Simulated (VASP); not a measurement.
Crystal: AuI3.

```
CELL_PARAMETERS angstrom
5.69297 0.00000 0.00000
0.00000 5.69297 0.00000
0.00000 0.00000 5.69297
ATOMIC_POSITIONS crystal
Au 0.00000 0.00000 0.00000
I 0.50000 0.00000 0.00000
I 0.00000 0.00000 0.50000
I 0.00000 0.50000 0.00000
```

Base run:

```yaml
Program: VASP 6.6.1
Functional: PBE
Potentials_or_basis: VASP PAW PBE potentials, release 64 (Au, I)
Cutoff: 520 eV
k_mesh: 6 × 6 × 6
Occupations: gaussian, width 0.05 eV
Spin: no spin polarisation
```

Its results: band gap on the k mesh zero (bands 16 and 17 overlap by 2.19 eV); pressure -0.1 GPa.

Question: The run is repeated on the same cell with these changes: functional from PBE to PBEsol. What comes out?

Answer: Band gap on the k mesh zero (bands 16 and 17 overlap by 2.18 eV); pressure -1.7 GPa.

PBEsol binds more tightly than PBE, so the same cell stands under less pressure.

Caveats: spin-orbit coupling is left out, which moves the levels of the heavy elements; the PAW data sets were made with another functional, which shifts forces and pressure a little (at least some runs).

Wall-clock times with 4 atoms in the input: PBE single point, 34 s; PBEsol single point, 35 s. They ran on one MPI rank of Intel Xeon 6975P-C (Granite Rapids). Launch command: `mpirun -np 1 vasp_std > vasp.out`. Each time covers all that its run computed. The hosts were shared, so the times are rough.
